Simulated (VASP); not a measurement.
# Si2C3 (P4/mbm) in VASP: further runs

The runs below take Si2C3 through single point, relaxation of cell and atoms, with PBE.

All numbers are computed with VASP 6.6.1; they aren't measurements. Logs are shortened: lines on timing, memory, paths and dates and some standing lists are left out, and cuts for length are marked.

### 1 The cell of the first run

The structure is tetragonal, space group P4/mbm (No. 127). Conventional cell: a = 6.550 Å, b = 6.550 Å, c = 3.671 Å, α = 90.00°, β = 90.00°, γ = 90.00°. Si (site symmetry m2m) has 1 Si at 2.02 Å and 8 C at 2.65 to 2.71 Å within 2.8 Å. C (site symmetry m2m) has 6 Si at 2.65 to 2.71 Å and 9 C at 3.03 to 3.42 Å within 3.5 Å. C (site symmetry 4/m) has 4 Si at 2.66 Å and 8 C at 3.03 Å within 3.5 Å.

The cell was generated, and may not be a known phase.

### 2 Single point, PBE

Input file INCAR:

```
PREC     = Accurate       # precision mode
ENCUT    = 520            # plane-wave cutoff, eV
EDIFF    = 1E-6           # SCF threshold, eV
ISMEAR   = 0              # smearing method
SIGMA    = 0.1            # smearing width, eV
LREAL    = False          # projectors in reciprocal space
LASPH    = True           # aspherical terms in the spheres
NELM     = 60             # most SCF steps
ALGO     = Normal         # electronic algorithm
ISIF     = 2              # what is computed and relaxed
LWAVE    = False          # write WAVECAR
LCHARG   = False          # write CHGCAR
GGA      = PE             # functional
NBANDS   = 31             # bands
```

Input file KPOINTS:

```
Automatic mesh
0
Gamma
  4 4 6
```

Input file POSCAR:

```
Si2C3
1.0
    6.5504809100      0.0000000000      0.0000000000
    0.0000000000      6.5504809100      0.0000000000
    0.0000000000      0.0000000000      3.6712788900
Si C
4 6
Direct
    0.1090464300      0.6090464300      0.0000000000
    0.3909535700      0.1090464300      0.0000000000
    0.6090464300      0.8909535700      0.0000000000
    0.8909535700      0.3909535700      0.0000000000
    0.1759473900      0.3240526100      0.5000000000
    0.3240526100      0.8240526100      0.5000000000
    0.8240526100      0.6759473900      0.5000000000
    0.6759473900      0.1759473900      0.5000000000
    0.0000000000      0.0000000000      0.0000000000
    0.5000000000      0.5000000000      0.0000000000
```

Potentials or basis: VASP PAW PBE potentials, release 64 (Si, C).

Launch:

```sh
$ cat potpaw_PBE.64/Si/POTCAR potpaw_PBE.64/C/POTCAR > POTCAR
$ mpirun -np 1 vasp_std > vasp.out
```

OUTCAR:

```text
PREC = Accurate
   ENCUT = 520
   EDIFF = 1E-6
   ISMEAR = 0
   LREAL = False
   LASPH = True
   NELM = 60
   ISIF = 2
   GGA = PE

 ion  position               nearest neighbor table
   1  0.109  0.609  0.000-   4 2.02
   2  0.391  0.109  0.000-   3 2.02
   3  0.609  0.891  0.000-   2 2.02
   4  0.891  0.391  0.000-   1 2.02
   5  0.176  0.324  0.500-
   6  0.324  0.824  0.500-
   7  0.824  0.676  0.500-
   8  0.676  0.176  0.500-
   9  0.000  0.000  0.000-
  10  0.500  0.500  0.000-

  LATTYP: Found a simple tetragonal cell.
 ALAT       =     6.5504809100
 C/A-ratio  =     0.5604594442

  Lattice vectors:

 A1 = (   6.5504809100,   0.0000000000,   0.0000000000)
 A2 = (   0.0000000000,   6.5504809100,   0.0000000000)
 A3 = (   0.0000000000,   0.0000000000,   3.6712788900)

Analysis of symmetry for initial positions (statically):
=====================================================================
 Subroutine PRICEL returns:
 Original cell was already a primitive cell.

 Routine SETGRP: Setting up the symmetry group for a
 simple tetragonal supercell.

 Subroutine GETGRP returns: Found 16 space group operations
 (whereof  8 operations were pure point group operations)
 out of a pool of 16 trial point group operations.

The static configuration has the point symmetry C_4h.
 The point group associated with its full space group is D_4h.

Analysis of symmetry for dynamics (positions and initial velocities):
=====================================================================
 Subroutine PRICEL returns:
 Original cell was already a primitive cell.

 Routine SETGRP: Setting up the symmetry group for a
 simple tetragonal supercell.

 Subroutine GETGRP returns: Found 16 space group operations
 (whereof  8 operations were pure point group operations)
 out of a pool of 16 trial point group operations.

The dynamic configuration has the point symmetry C_4h.
 The point group associated with its full space group is D_4h.

 Subroutine INISYM returns: Found 16 space group operations
 (whereof  8 operations are pure point group operations),
 and found     1 'primitive' translations

----------------------------------------------------------------------------------------

                                     Primitive cell

  volume of cell :     157.5302

  direct lattice vectors                    reciprocal lattice vectors
     6.550480910  0.000000000  0.000000000     0.152660547  0.000000000  0.000000000
     0.000000000  6.550480910  0.000000000     0.000000000  0.152660547  0.000000000
     0.000000000  0.000000000  3.671278890     0.000000000  0.000000000  0.272384646

  length of vectors
     6.550480910  6.550480910  3.671278890     0.152660547  0.152660547  0.272384646

  position of ions in fractional coordinates (direct lattice)
     0.109046430  0.609046430  0.000000000
     0.390953570  0.109046430  0.000000000
     0.609046430  0.890953570  0.000000000
     0.890953570  0.390953570  0.000000000
     0.175947390  0.324052610  0.500000000
     0.324052610  0.824052610  0.500000000
     0.824052610  0.675947390  0.500000000
     0.675947390  0.175947390  0.500000000
     0.000000000  0.000000000  0.000000000
     0.500000000  0.500000000  0.000000000

  ion indices of the primitive-cell ions
   primitive index   ion index
                 1           1
                 2           2
                 3           3
                 4           4
                 5           5
                 6           6
                 7           7
                 8           8
                 9           9
                10          10

----------------------------------------------------------------------------------------

 KPOINTS: Automatic mesh

Automatic generation of k-mesh.
 Grid dimensions read from file:
 generate k-points for:    4    4    6

 Generating k-lattice:

  Cartesian coordinates                     Fractional coordinates (reciprocal lattice)
     0.038165137  0.000000000  0.000000000     0.250000000  0.000000000  0.000000000
     0.000000000  0.038165137  0.000000000     0.000000000  0.250000000  0.000000000
     0.000000000  0.000000000  0.045397441     0.000000000  0.000000000  0.166666667

  Length of vectors
     0.038165137  0.038165137  0.045397441

  Shift w.r.t. Gamma in fractional coordinates (k-lattice)
     0.000000000  0.000000000  0.000000000

 Subroutine IBZKPT returns following result:
 ===========================================

 Found     24 irreducible k-points:

 Following reciprocal coordinates:
            Coordinates               Weight
  0.000000  0.000000  0.000000      1.000000
  0.250000  0.000000  0.000000      4.000000
  0.500000  0.000000  0.000000      2.000000
  0.250000  0.250000  0.000000      4.000000
  0.500000  0.250000  0.000000      4.000000
  0.500000  0.500000  0.000000      1.000000
[... 16 lines left out ...]
  0.500000  0.250000  0.500000      4.000000
  0.500000  0.500000  0.500000      1.000000
   k-points           NKPTS =     24   k-points in BZ     NKDIM =     24   number of bands    NBANDS=     31
   number of dos      NEDOS =    301   number of ions     NIONS =     10
   total plane-waves  NPLWV =  70000
   dimension x,y,z NGX =    50 NGY =   50 NGZ =   28
   dimension x,y,z NGXF=   100 NGYF=  100 NGZF=   56
   ions per type =               4   6
   NGX,Y,Z   is equivalent  to a cutoff of  12.69, 12.69, 12.68 a.u.
   NGXF,Y,Z  is equivalent  to a cutoff of  25.38, 25.38, 25.36 a.u.
 SYSTEM =  unknown system
   PREC   = accura    normal or accurate (medium, high low for compatibility)
   ISTART =      0    job   : 0-new  1-cont  2-samecut
   ICHARG =      2    charge: 1-file 2-atom 10-const
   ISPIN  =      1    spin polarized calculation?
   LNONCOLLINEAR =      F non collinear calculations
   LSORBIT =      F    spin-orbit coupling
   LASPH  =      T    aspherical Exc in radial PAW
   ENCUT  =  520.0 eV  38.22 Ry    6.18 a.u.  12.18 12.18  6.83*2*pi/ulx,y,z
   NELM   =     60;   NELMIN=  2; NELMDL= -5     # of ELM steps
   EDIFF  = 0.1E-05   stopping-criterion for ELM
   LREAL  =      F    real-space projection
   EDIFFG = 0.1E-04   stopping-criterion for IOM
   NSW    =      0    number of steps for IOM
   IBRION =     -1    ionic relax: 0-MD 1-quasi-New 2-CG
   NFREE  =      0    steps in history (QN), initial steepest desc. (CG)
   ISIF   =      2    stress and relaxation
   ISYM   =      2    0-nonsym 1-usesym 2-fastsym
   POTIM  = 0.5000    time-step for ionic-motion
   TEBEG  =    0.0;   TEEND  =   0.0 temperature during run
   PSTRESS=    0.0 pullay stress
   NELECT =      40.0000    total number of electrons
   NUPDOWN=      -1.0000    fix difference up-down
   EMIN   =  10.00;   EMAX   =-10.00  energy-range for DOS
   EFERMI =   0.00;   METHOD = LEGACY
   ISMEAR =     0;   SIGMA  =   0.10  broadening in eV -4-tet -1-fermi 0-gaus
   EFERMI_NEDOS =   21; number of points for ismear=-14 and -15
   IALGO  =     38    algorithm
   IMIX   =      4    mixing-type and parameters
     AMIX     =   0.40;   BMIX     =  1.00
     AMIX_MAG =   1.60;   BMIX_MAG =  1.00
  volume/ion in A,a.u.               =      15.75       106.31
  Fermi-wavevector in a.u.,A,eV,Ry     =   1.036669  1.959021 14.621954  1.074683
  Thomas-Fermi vector in A             =   2.171071
   LORBIT       =      0    0 simple, 1 ext, 2 COOP (PROOUT), +10 PAW based schemes
   GGA     = PE    functional components
   LHFCALC =     F    Hartree Fock is set to
   AEXX    =    0.0000 exact exchange contribution
   IVDW    =     0    specifies the selected vdW correction
   LEPSILON=     F    determine dielectric tensor
   LRPA    =     F    only Hartree local field effects (RPA)
 non-spin polarized calculation
 Gauss-broadening in eV      SIGMA  =   0.10
  energy-cutoff  :      520.00
  volume of cell :      157.53
 maximum number of plane-waves:      4276
 NGX is ok and might be reduce to    50

 number of electron      39.9999997 magnetization

 Free energy of the ion-electron system (eV)
  ---------------------------------------------------
  ext. energy  EPLUGINS =         0.00000000
  ---------------------------------------------------
  free energy    TOTEN  =       -42.71422221 eV

  energy without entropy =      -42.68767709  energy(sigma->0) =      -42.70094965

 E-fermi :   3.5229     XC(G=0):  -9.8057

 val. band max:        3.4856381231   @ k =   0.0000   0.0000   0.0000
 cond. band min:       3.5756221221   @ k =   0.2500   0.0000   0.1667
 fundamental gap:      0.0899839990
 Fermi energy:         3.5229074797

 k-point     1 :       0.0000    0.0000    0.0000
  band No.  band energies     occupation
      1      -9.0095      2.00000
      2      -7.3071      2.00000
      3      -6.0481      2.00000
      4      -6.0481      2.00000
      5      -5.6513      2.00000
      6      -4.6699      2.00000
[... 23 lines left out ...]
     30       6.0736      0.00000
     31       6.6008      0.00000

 k-point     2 :       0.2500    0.0000    0.0000
  band No.  band energies     occupation
      1      -8.8460      2.00000
      2      -7.7081      2.00000
      3      -6.1827      2.00000
      4      -5.9801      2.00000
      5      -5.1120      2.00000
      6      -4.9161      2.00000
[... 23 lines left out ...]
     30       6.2072      0.00000
     31       6.3416      0.00000

 k-point     3 :       0.5000    0.0000    0.0000
  band No.  band energies     occupation
      1      -8.3760      2.00000
      2      -8.3760      2.00000
      3      -6.0002      2.00000
      4      -6.0002      2.00000
      5      -5.0896      2.00000
      6      -5.0896      2.00000
[... 703 lines left out ...]
     30       6.8081      0.00000
     31       7.8650      0.00000

 k-point    24 :       0.5000    0.5000    0.5000
  band No.  band energies     occupation
      1      -5.9295      2.00000
      2      -5.9295      2.00000
      3      -5.8667      2.00000
      4      -5.8667      2.00000
      5      -5.6431      2.00000
      6      -5.6431      2.00000
[... 23 lines left out ...]
     30       7.6337      0.00000
     31       8.0146      0.00000

------------------------ aborting loop because EDIFF is reached ----------------------------------------

  FORCE on cell =-STRESS in cart. coord.  units (eV):
  Direction    XX          YY          ZZ          XY          YZ          ZX
  --------------------------------------------------------------------------------------
  -------------------------------------------------------------------------------------
  Total      -14.5643370    -14.5643370    -26.0732098      0.0000000      0.0000000      0.0000000
  in kB     -148.1281349   -148.1281349   -265.1803467      0.0000000      0.0000000      0.0000000
  external PRESSURE =    -187.1455388 kB  Pullay stress =       0.0000000 kB

 VOLUME and BASIS-vectors are now :
 -----------------------------------------------------------------------------
  energy-cutoff  :      520.00
  volume of cell :      157.53
      direct lattice vectors                 reciprocal lattice vectors
     6.550480910  0.000000000  0.000000000     0.152660547  0.000000000  0.000000000
     0.000000000  6.550480910  0.000000000     0.000000000  0.152660547  0.000000000
     0.000000000  0.000000000  3.671278890     0.000000000  0.000000000  0.272384646

 POSITION                                       TOTAL-FORCE (eV/Angst)
 -----------------------------------------------------------------------------------
      0.71431      3.98955      0.00000         4.733020      4.733020     -0.000000
      2.56093      0.71431      0.00000        -4.733020      4.733020     -0.000000
      3.98955      5.83617      0.00000         4.733020     -4.733020      0.000000
      5.83617      2.56093      0.00000        -4.733020     -4.733020      0.000000
      1.15254      2.12270      1.83564        -0.132228      0.132228     -0.000000
      2.12270      5.39794      1.83564         0.132228      0.132228      0.000000
      5.39794      4.42778      1.83564         0.132228     -0.132228      0.000000
      4.42778      1.15254      1.83564        -0.132228     -0.132228     -0.000000
      0.00000      0.00000      0.00000         0.000000      0.000000      0.000000
      3.27524      3.27524      0.00000         0.000000      0.000000      0.000000
 -----------------------------------------------------------------------------------
    total drift:                                0.000000      0.000000     -0.000000

  FREE ENERGIE OF THE ION-ELECTRON SYSTEM (eV)
  ---------------------------------------------------
  free  energy   TOTEN  =       -42.7142222070 eV

  energy  without entropy=      -42.6876770859  energy(sigma->0) =      -42.70094965
```

Run time: 65 s. Hardware: 1 thread of Intel Xeon 6975P-C (Granite Rapids), shared host; peak memory 0.28 GiB.

What came out:

```yaml
Free_energy: -42.7142 eV
Pressure: -18.7 GPa
Largest_force: 6.694 eV/Å
Band_gap_on_the_k_mesh: zero (bands 20 and 21 overlap by 0.80 eV)
```

Forces in eV/Å, atoms in the order of the input:
```
Si   4.733  4.733  0.000
Si  -4.733  4.733  0.000
Si   4.733 -4.733  0.000
Si  -4.733 -4.733  0.000
C   -0.132  0.132  0.000
C    0.132  0.132  0.000
C    0.132 -0.132  0.000
C   -0.132 -0.132  0.000
C    0.000  0.000  0.000
C    0.000  0.000  0.000
```

Stress tensor (GPa, compression positive):
```
-14.81   0.00   0.00
  0.00 -14.81   0.00
  0.00   0.00 -26.52
```

Caveat: the stress differs along the axes, from -27 to -15 GPa; semilocal functionals underestimate gaps, and a narrow one can read as zero; forces of over 1 eV/Å act on the atoms, so gaps and moduli don't describe the material at rest.

(Continued in part 2 of 2.)

The gap in the log of VASP goes by the Fermi energy; the results here count the filled bands.